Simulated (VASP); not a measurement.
# MoSeS in VASP: single point with LDA

Aim: the single point of MoSeS with LDA.

Everything below comes from runs of VASP 6.6.1. Logs are shortened: lines on timing, memory, paths and dates and some standing lists are left out, and cuts for length are marked.

### Step 1. The cell of the first run

The cell holds a slab with vacuum, 3 atoms: a = 3.181 Å, b = 3.181 Å, c = 24.828 Å, α = 90.00°, β = 90.00°, γ = 120.00°.

### Step 2. Single point, LDA

Input file INCAR:

```
PREC = Accurate
ENCUT = 400
EDIFF = 1E-6
ISMEAR = 0
SIGMA = 0.04
LREAL = F
LASPH = T
NELM = 120
ALGO = Normal
ISIF = 2
LWAVE = F
LCHARG = F
LDIPOL = T
IDIPOL = 3
DIPOL = 0.5 0.5 0.643
GGA = CA
NBANDS = 20
GGA_COMPAT = F
NELMDL = -8
```

Input file KPOINTS:

```
regular mesh
0
Gamma
  12 12 1
```

Input file POSCAR:

```
MoSeS
1.0
    3.1813233268      0.0000000000      0.0000000000
   -1.5906616634      2.7551068186      0.0000000000
    0.0000000000      0.0000000000     24.8279581040
S Mo Se
1 1 1
Direct
    0.6666666667      0.3333333333      0.5778627234
    0.0000000000      1.0000000000      0.6407839862
    0.6666666667      0.3333333333      0.7089875846
```

Potentials or basis: VASP PAW LDA potentials, release 64 (S, Mo_sv, Se).

Run with:

```bash
> cat potpaw_LDA.64/S/POTCAR potpaw_LDA.64/Mo_sv/POTCAR potpaw_LDA.64/Se/POTCAR > POTCAR
> mpirun -np 1 vasp_std > vasp.out
```

OUTCAR:

```text
PREC = Accurate
   ENCUT = 400
   EDIFF = 1E-6
   ISMEAR = 0
   LREAL = F
   LASPH = T
   NELM = 120
   ISIF = 2
   GGA = CA
   NELMDL = -8

 ion  position               nearest neighbor table
   1  0.667  0.333  0.578-   2 2.41   2 2.41   2 2.41
   2  0.000  0.000  0.641-   1 2.41   1 2.41   1 2.41   3 2.50   3 2.50   3 2.50
   3  0.667  0.333  0.709-   2 2.50   2 2.50   2 2.50

  LATTYP: Found a hexagonal cell.
 ALAT       =     3.1813233268
 C/A-ratio  =     7.8042863153

  Lattice vectors:

 A1 = (   3.1813233268,   0.0000000000,   0.0000000000)
 A2 = (  -1.5906616634,   2.7551068186,   0.0000000000)
 A3 = (   0.0000000000,   0.0000000000,  24.8279581040)

Analysis of symmetry for initial positions (statically):
=====================================================================
 Subroutine PRICEL returns:
 Original cell was already a primitive cell.

 Routine SETGRP: Setting up the symmetry group for a
 hexagonal supercell.

 Subroutine GETGRP returns: Found  6 space group operations
 (whereof  6 operations were pure point group operations)
 out of a pool of 24 trial point group operations.

The static configuration has the point symmetry C_3v.

Analysis of symmetry for dynamics (positions and initial velocities):
=====================================================================
 Subroutine PRICEL returns:
 Original cell was already a primitive cell.

 Routine SETGRP: Setting up the symmetry group for a
 hexagonal supercell.

 Subroutine GETGRP returns: Found  6 space group operations
 (whereof  6 operations were pure point group operations)
 out of a pool of 24 trial point group operations.

The dynamic configuration has the point symmetry C_3v.

 Subroutine INISYM returns: Found  6 space group operations
 (whereof  6 operations are pure point group operations),
 and found     1 'primitive' translations

----------------------------------------------------------------------------------------

                                     Primitive cell

  volume of cell :     217.6142

  direct lattice vectors                    reciprocal lattice vectors
     3.181323327  0.000000000  0.000000000     0.314334601  0.181481167  0.000000000
    -1.590661663  2.755106819  0.000000000     0.000000000  0.362962334  0.000000000
     0.000000000  0.000000000 24.827958104     0.000000000  0.000000000  0.040277174

[... 82 lines left out ...]
   NSW    =      0    number of steps for IOM
   IBRION =     -1    ionic relax: 0-MD 1-quasi-New 2-CG
   NFREE  =      0    steps in history (QN), initial steepest desc. (CG)
   ISIF   =      2    stress and relaxation
   ISYM   =      2    0-nonsym 1-usesym 2-fastsym
   POTIM  = 0.5000    time-step for ionic-motion
   TEBEG  =    0.0;   TEEND  =   0.0 temperature during run
   PSTRESS=    0.0 pullay stress
   NELECT =      26.0000    total number of electrons
   NUPDOWN=      -1.0000    fix difference up-down
   EMIN   =  10.00;   EMAX   =-10.00  energy-range for DOS
   EFERMI =   0.00;   METHOD = LEGACY
   ISMEAR =     0;   SIGMA  =   0.04  broadening in eV -4-tet -1-fermi 0-gaus
   EFERMI_NEDOS =   21; number of points for ismear=-14 and -15
   IALGO  =     38    algorithm
   IMIX   =      4    mixing-type and parameters
     AMIX     =   0.40;   BMIX     =  1.00
     AMIX_MAG =   1.60;   BMIX_MAG =  1.00
  volume/ion in A,a.u.               =      72.54       489.51
  Fermi-wavevector in a.u.,A,eV,Ry     =   0.806313  1.523710  8.845695  0.650140
  Thomas-Fermi vector in A             =   1.914722
   LORBIT       =      0    0 simple, 1 ext, 2 COOP (PROOUT), +10 PAW based schemes
   GGA     = CA    functional components
   LHFCALC =     F    Hartree Fock is set to
   AEXX    =    0.0000 exact exchange contribution
   IVDW    =     0    specifies the selected vdW correction
   LEPSILON=     F    determine dielectric tensor
   LRPA    =     F    only Hartree local field effects (RPA)
 non-spin polarized calculation
 Gauss-broadening in eV      SIGMA  =   0.04
  energy-cutoff  :      400.00
  volume of cell :      217.61
 maximum number of plane-waves:      3985
 NGX is ok and might be reduce to    24
   NGX = 11   NGY = 11   NGZ = 81

 dipolmoment           0.000000      0.000000      0.000020 electrons x Angstroem

 number of electron      25.9999999 magnetization

 dipolmoment           0.000000      0.000000     -0.032426 electrons x Angstroem

 Free energy of the ion-electron system (eV)
  ---------------------------------------------------
  ext. energy  EPLUGINS =         0.00000000
  ---------------------------------------------------
  free energy    TOTEN  =       -23.39705876 eV

  energy without entropy =      -23.39705876  energy(sigma->0) =      -23.39705876

 E-fermi :  -2.3472     XC(G=0):  -3.2781

 val. band max:       -2.6490849563   @ k =   0.3333   0.3333   0.0000
 cond. band min:      -0.9621343304   @ k =   0.1667   0.1667   0.0000
 fundamental gap:      1.6869506259
 Fermi energy:        -2.3471654092

 k-point     1 :       0.0000    0.0000    0.0000
  band No.  band energies     occupation
      1     -63.0560      2.00000
      2     -37.4504      2.00000
      3     -37.1729      2.00000
      4     -37.1729      2.00000
      5     -17.0659      2.00000
      6     -15.6651      2.00000
[... 426 lines left out ...]
     19       4.4535      0.00000
     20       6.6608      0.00000

------------------------ aborting loop because EDIFF is reached ----------------------------------------

 vacuum level on the upper side and lower side of the slab       (xc-potential included)        -0.338         0.316

  FORCE on cell =-STRESS in cart. coord.  units (eV):
  Direction    XX          YY          ZZ          XY          YZ          ZX
  --------------------------------------------------------------------------------------
  -------------------------------------------------------------------------------------
  Total       -0.4281963     -0.4281963     -1.2732242      0.0000000     -0.0000000      0.0000000
  in kB       -3.1525809     -3.1525809     -9.3740704      0.0000000     -0.0000000      0.0000000
  external PRESSURE =      -5.2264107 kB  Pullay stress =       0.0000000 kB

 VOLUME and BASIS-vectors are now :
 -----------------------------------------------------------------------------
  energy-cutoff  :      400.00
  volume of cell :      217.61
      direct lattice vectors                 reciprocal lattice vectors
     3.181323327  0.000000000  0.000000000     0.314334601  0.181481167  0.000000000
    -1.590661663  2.755106819  0.000000000     0.000000000  0.362962334  0.000000000
     0.000000000  0.000000000 24.827958104     0.000000000  0.000000000  0.040277174

 POSITION                                       TOTAL-FORCE (eV/Angst)
 -----------------------------------------------------------------------------------
      1.59066      0.91837     14.34715        -0.000000      0.000000      0.704584
      0.00000      0.00000     15.90936        -0.000000     -0.000000     -0.658211
      1.59066      0.91837     17.60271         0.000000      0.000000     -0.046373
 -----------------------------------------------------------------------------------
    total drift:                                0.000000      0.000000     -0.000327

  FREE ENERGIE OF THE ION-ELECTRON SYSTEM (eV)
  ---------------------------------------------------
  free  energy   TOTEN  =       -23.3970587609 eV

  energy  without entropy=      -23.3970587609  energy(sigma->0) =      -23.39705876

 vacuum level on the upper side and lower side of the slab         2.839         3.508
```

stdout:

```text
POSCAR found type information on POSCAR S MoSe
 POSCAR found :  3 types and       3 ions
 scaLAPACK will be used
 LDA part: xc-table for (Slater(with rela. corr.)+CA(PZ))
 , standard interpolation
 POSCAR, INCAR and KPOINTS ok, starting setup
 FFT: planning ... GRIDC
 FFT: planning ... GRID_SOFT
 FFT: planning ... GRID
 WAVECAR not read
 entering main loop
```

Wall time 1.9 min (1 thread of AMD EPYC 7R43 (Zen 3), shared host); peak memory 0.22 GiB.

What came out:

* Free energy: -23.3971 eV
* Largest force: 0.705 eV/Å
* Band gap on the k mesh: 1.69 eV (least direct gap 1.79 eV)

Forces on the atoms (eV/Å):
```
S    0.000  0.000  0.705
Mo   0.000  0.000 -0.658
Se   0.000  0.000 -0.046
```
